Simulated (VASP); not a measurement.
Set up this calculation in VASP 6.6.1, as the native input.

| Property | Result |
| --- | --- |
| Task | relaxation of cell and atoms |
| Functional | PBE |
| Potentials or basis | VASP PAW PBE potentials, release 64 (Tm_3, Hg, Cl), 4f in core |
| Cutoff | 500 eV |
| k mesh | 4 × 4 × 2 |
| Occupations | gaussian, width 0.1 eV |
| Spin | no spin polarisation |
| Dipole correction | no |
| Mended | yes |
| Further INCAR settings | ALGO = Normal; EDIFF = 1e-07; IBRION = 2; EDIFFG = -0.04; NSW = 90; ISIF = 3 |

The structure of TmHgCl lies in POSCAR:

```
TmHgCl
1.0
    4.3064062500      0.0000000000      0.0000000000
    0.0000000000      4.3064062500      0.0000000000
    0.0000000000      0.0000000000      7.8656726300
Tm Hg Cl
2 2 2
Direct
    0.0000000000      0.5000000000      0.7591016900
    0.5000000000      0.0000000000      0.2408983100
    0.0000000000      0.5000000000      0.3619305800
    0.5000000000      0.0000000000      0.6380694200
    0.0000000000      0.0000000000      0.0000000000
    0.5000000000      0.5000000000      0.0000000000
```

The cell was built from a structure type or drawn by symmetry, and may not be a known phase.

These files were run (other wordings do the same):

INCAR

```
PREC = Accurate ; ENCUT = 500
EDIFF = 1E-7 ; ISMEAR = 0
SIGMA = 0.1 ; LREAL = F
LASPH = T ; NELM = 200
ALGO = Normal ; ISIF = 3
LWAVE = F ; LCHARG = F
GGA = PE ; IBRION = 2
NSW = 90 ; EDIFFG = -0.04
GGA_COMPAT = F ; NELMIN = 4
LMAXMIX = 6
```

KPOINTS

```
regular mesh
0
Gamma
  4 4 2
```

Potentials or basis: VASP PAW PBE potentials, release 64 (Tm_3, Hg, Cl), 4f in core.

The run is started by

```sh
$ cat potpaw_PBE.64/Tm_3/POTCAR potpaw_PBE.64/Hg/POTCAR potpaw_PBE.64/Cl/POTCAR > POTCAR
$ mpirun -np 1 vasp_std > vasp.out
```

Results of the run:

```json
{
 "Relaxed volume": "23.67 Å³/atom",
 "Relaxed cell": "a = 4.169 Å, b = 4.169 Å, c = 8.174 Å, α = 90.00°, β = 90.00°, γ = 90.00°",
 "Space group after relaxing (to 0.1 Å)": "P4/nmm (No. 129)",
 "Energy gained by relaxing": "35.9 meV/atom",
 "Ionic steps": "9",
 "Pressure after relaxing": "0.1 GPa",
 "Largest force after relaxing": "0.031 eV/Å",
 "Band gap on the k mesh": "zero (bands 28 and 29 overlap by 0.92 eV)"
}
```

Caveat: the k points lie up to 0.38 Å⁻¹ apart in the final cell, too coarse for converged energies and pressures of a metal; spin-orbit coupling is left out, which moves the levels of the heavy elements; the 4f electrons are frozen in the core, so they carry no moment and show no levels; the run has no spin polarisation.

Run time: 3.5 min on 1 thread of Intel(R) Xeon(R) Platinum 8488C (Sapphire Rapids), with other jobs on the host, peak memory 0.28 GiB.
